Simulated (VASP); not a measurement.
The system is BeZnSe.

```
CELL_PARAMETERS angstrom
3.39478 0.00000 0.00000
-1.69739 2.93996 0.00000
0.00000 0.00000 4.34684
ATOMIC_POSITIONS crystal
Be 0.00000 0.00000 0.73055
Zn 0.66667 0.33333 0.26054
Se 0.33333 0.66667 0.00891
```

The cell was generated, and may not be a known phase.

* Program: VASP 6.6.1
* Task: relaxation of cell and atoms
* Functional: PBE
* Potentials or basis: VASP PAW PBE potentials, release 64 (Be, Zn, Se)
* Cutoff: 600 eV
* k mesh: 7 × 7 × 5
* Occupations: gaussian, width 0.2 eV
* Spin: no spin polarisation

At the start: pressure 26.1 GPa; volume 14.46 Å³/atom.

Question: How do energy, volume and symmetry change on relaxing?

Answer: Over 11 steps the energy falls by 672.9 meV/atom and the volume is 17.48 Å³/atom (+20.8 %); space group P3m1 (No. 156, to 0.1 Å) before and after.

Step by step:
| step | energy change (eV) | largest force (eV/Å) | pressure (GPa) | volume (Å³) |
| --- | --- | --- | --- | --- |
| 1 | 0.0000 | 5.1590 | 26.11 | 43.38 |
| 2 | -1.3981 | 1.1737 | -7.53 | 59.91 |
| 3 | -1.4658 | 1.3606 | -4.22 | 55.60 |
| 4 | -1.7123 | 1.1164 | -2.64 | 53.07 |
| 5 | -1.9442 | 0.4681 | 3.24 | 48.49 |
| 6 | -1.9444 | 0.4289 | 3.83 | 48.18 |
| 7 | -2.0072 | 0.1091 | 1.24 | 50.51 |
| 8 | -2.0158 | 0.1582 | 0.03 | 52.12 |
| 9 | -2.0159 | 0.1505 | 0.09 | 52.01 |
| 10 | -2.0178 | 0.0807 | 0.13 | 52.21 |
| 11 | -2.0186 | 0.0336 | 0.18 | 52.43 |

Final structure:
```xyz
3
Lattice="3.5191 0.0000 0.0000 -1.7595 3.0476 0.0000 0.0000 0.0000 4.8885" Properties=species:S:1:pos:R:3 pbc="T T T"
Be    0.0000    0.0000    3.5393
Zn    1.7595    1.0159    1.8155
Se    0.0000    2.0317    4.4222
```

Caveat: the volume moved by over 15 % at a fixed basis, so the end points are rough; the relaxation stopped at a loose force limit of 0.08 eV/Å, so its end isn't a converged minimum.

Cost: the PBE cell relaxation behind this (3 atoms in its input) took 4.4 min on one MPI rank of Intel Xeon (Emerald Rapids). Launch command: `mpirun -np 1 vasp_std > vasp.out`. The host was shared, so the time is rough.
